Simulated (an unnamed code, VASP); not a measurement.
**Ir in VASP and in the unnamed code**

Contents of INCAR:

```
ALGO = Normal
EDIFF = 1E-7
ENCUT = 520
GGA = PS
ISIF = 2
ISMEAR = 0
LASPH = True
LCHARG = False
LREAL = False
LWAVE = False
NBANDS = 16
NELM = 80
PREC = Accurate
SIGMA = 0.15
```

File KPOINTS:

```
k-points
0
Gamma
  18 18 12
```

Contents of POSCAR:

```
Ir
1.0
    2.5312676630      0.0000000000      0.0000000000
   -1.2656338315      2.1921420999      0.0000000000
    0.0000000000      0.0000000000      4.4622900000
Ir
2
Direct
    0.6666666667      0.3333333333      0.7500000000
    0.3333333333      0.6666666667      0.2500000000
```

Input for the unnamed code:

```yaml
crystal:
  lattice:
    - [2.531267663, 0.0, 0.0]
    - [-1.2656338315, 2.1921420999, 0.0]
    - [0.0, 0.0, 4.46229]
  atoms:
    - { symbol: Ir, position: [0.6666666667, 0.3333333333, 0.75] }
    - { symbol: Ir, position: [0.3333333333, 0.6666666667, 0.25] }
basis:
  ecutwfc: 420
kpoints:
  mp_grid: { grid: [18, 18, 12] }
hamiltonian:
  xc: pbesol
scf:
  occupations: { method: gaussian, width: 0.15 }
output:
  forces: true
  stress: true
  eigenvalues: true
```

Change from the starting cell: strain -0.080 along x and y, +0.000 along z, atoms carried along.

Alike in both runs: task single point; functional PBEsol; k mesh 18 × 18 × 12; occupations gaussian, width 0.15 eV; no spin polarisation.

|  | VASP | unnamed code |
| --- | --- | --- |
| version | VASP 6.6.1 | unnamed code |
| potentials or method | VASP PAW PBE potentials, release 64 (Ir) | scalar-relativistic, plane waves, PAW |
| plane-wave cutoff (eV) | 520 | 420 |
| valence electrons in the cell | 18 | 34 |

VASP gave:

| Item | Value |
| --- | --- |
| gap on the k mesh at the Fermi level (eV) | none |
| pressure (GPa) | 76.1 |
| traceless stress, the component that is largest in VASP (GPa) | -38.61 |

Q: What did the unnamed code give for the same quantities?

A: gap on the k mesh at the Fermi level (eV): none; pressure (GPa): 73.4; traceless stress, the component that is largest in VASP (GPa): -38.32.

VASP's potentials were made for PBE, not for PBEsol. A gap of «none» marks a metal or a gap that the smearing closes. Both programs put the cell under a high pressure, so it lies far from rest at this level. With one functional, cell and mesh, what is left measures potentials, basis and numerics. VASP's potentials hold 18 valence electrons a cell and the unnamed code's 34, so a difference there can come from the potentials and not from the codes.

Neither program's run includes spin-orbit coupling. Noted on VASP's run: the cell as given lies far from equilibrium.

Time and hardware:

- unnamed code: 6.3 s of wall time on 1 thread of an Arm Neoverse V1, started by `dft run input.yaml --threads 1 --pin off --max-ram 2560MiB --backend cpu --events-out ev --progress --plain --runs-dir out`.

Each time is that of a single run on a shared host, so it is rough. A time includes anything else that the run computed. The unnamed code was a development build.
